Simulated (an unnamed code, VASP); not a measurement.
**One calculation of CaF2, two programs**

```
Ca F
1.0
     0.00000    3.38852    3.38852
     3.38852    0.00000    3.38852
     3.38852    3.38852    0.00000
Ca F
2 4
Direct
  0.00000 0.00000 0.00000
  0.25000 0.25000 0.25000
  0.62500 0.62500 0.62500
  0.62500 0.62500 0.12500
  0.62500 0.12500 0.62500
  0.12500 0.62500 0.62500
```

Alike in both runs: functional PBE; k mesh 3 × 3 × 3; occupations gaussian, width 0.15 eV; no spin polarisation.

The unnamed code relaxed the structure, and its values are those at the end. VASP's run is a single point on that final structure, the one shown.

|  | VASP | unnamed code |
| --- | --- | --- |
| version | VASP 6.6.1 | unnamed code |
| potentials or method | VASP PAW PBE potentials, release 64 (Ca_sv, F), cutoff 600 eV | scalar-relativistic, plane waves, PAW |
| valence electrons in the cell | 48 | 48 |

|  | VASP | unnamed code | unnamed code less VASP |
| --- | --- | --- | --- |
| gap on the k mesh at the Fermi level (eV) | 1.77 | 1.79 | +0.013 |
| least direct gap on the mesh (eV) | 1.77 | 1.79 | +0.013 |
| pressure (GPa) | -0.7 | -0.5 | +0.19 |

The functional is the same, so the differences come from potentials, cutoffs and numerics.

The k mesh is coarse, so the values compare programs but aren't converged.

Cost of the runs:

- unnamed code: 9.2 s of wall time on 1 thread of an Intel Xeon at 2.7 GHz, started by `dft run input.yaml --threads 1 --pin off --max-ram 2560MiB --backend cpu --events-out ev --progress --plain --runs-dir out`.

Each run was timed once on a host shared with other jobs, which can slow it. The unnamed code's time covers its whole relaxation, of 6 steps. The unnamed code was a development build. These times show the scale of the cost.
